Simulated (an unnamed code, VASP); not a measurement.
# Two plane-wave programs on SiGe

```
CELL_PARAMETERS angstrom
3.90438 0.00000 0.00000
-1.95219 3.38129 0.00000
0.00000 0.00000 6.45368
ATOMIC_POSITIONS crystal
Si 0.66667 0.33333 0.87447
Si 0.33333 0.66667 0.37447
Ge 0.66667 0.33333 0.50053
Ge 0.33333 0.66667 0.00053
```

Alike in both runs: task single point; functional r2SCAN; k mesh 12 × 12 × 4; occupations gaussian, width 0.02 eV; no spin polarisation.

|  | VASP | unnamed code |
| --- | --- | --- |
| version | VASP 6.6.1 | unnamed code |
| potentials or method | VASP PAW PBE potentials, release 64 (Si, Ge_d) | scalar-relativistic, plane waves, PAW |
| plane-wave cutoff (eV) | 520 | 500 |
| valence electrons in the cell | 36 | 36 |

|  | VASP | unnamed code | unnamed code less VASP |
| --- | --- | --- | --- |
| gap on the k mesh at the Fermi level (eV) | 0.66 | 0.66 | 0.000 |
| least direct gap on the mesh (eV) | 0.78 | 0.79 | +0.007 |

VASP's potentials were made for PBE, not for r2SCAN.

Cost of the runs:

- unnamed code: 7.5 min of wall time on 1 thread of an Arm Neoverse V2, started by `dft run input.yaml --threads 1 --pin off --max-ram 2560MiB --backend cpu --events-out ev --progress --plain --runs-dir out`.

Each time is that of a single run on a shared host, so it is rough. A time includes anything else that the run computed. The unnamed code was a development build.
